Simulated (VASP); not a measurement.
A run of VASP 6.6.1 is set up as follows.

The input INCAR:

```
SYSTEM = In
ALGO = Normal ; EDIFF = 1E-8
ENCUT = 520 ; GGA = PE
ISIF = 2 ; ISMEAR = -1
LASPH = .True. ; LCHARG = .False.
LEFG = .True. ; LREAL = .False.
LWAVE = .False. ; NBANDS = 20
NELM = 100 ; PREC = Accurate
SIGMA = 0.05
```

The input KPOINTS:

```
k-points
0
Gamma
  9 9 9
  0 0 0
```

File POSCAR:

```
In
1.0
    0.0000000000      3.4307661018      3.4307661018
    3.4307661018      0.0000000000      3.4307661018
    3.4307661018      3.4307661018      0.0000000000
In
2
Direct
    0.0000000000      0.0000000000      0.0000000000
    0.2500000000      0.2500000000      0.2500000000
```

Potentials or basis: VASP PAW PBE potentials, release 64 (In_d).

The run is started by

```sh
$ cat potpaw_PBE.64/In_d/POTCAR > POTCAR
$ mpirun -np 1 vasp_std > vasp.out
```

(1) What does it give for the band gap on the k mesh?

(2) Estimate the pressure.

## Answers

(1) zero (band 13 reaches 5.31 eV, above the bottom of band 14 at 2.55 eV).

(2) -1.2 GPa.

Caveat: without QUAD_EFG the Cq values of the log hold for a quadrupole moment of 1 mb, not for the nuclei; spin-orbit coupling is left out, which moves the levels of the heavy elements.

Run time: the VASP run behind this (2 atoms in its input) needed 29 s of wall time on one MPI rank of Intel Xeon Platinum 8559C (Emerald Rapids). The host was shared with other jobs, which can slow a run.
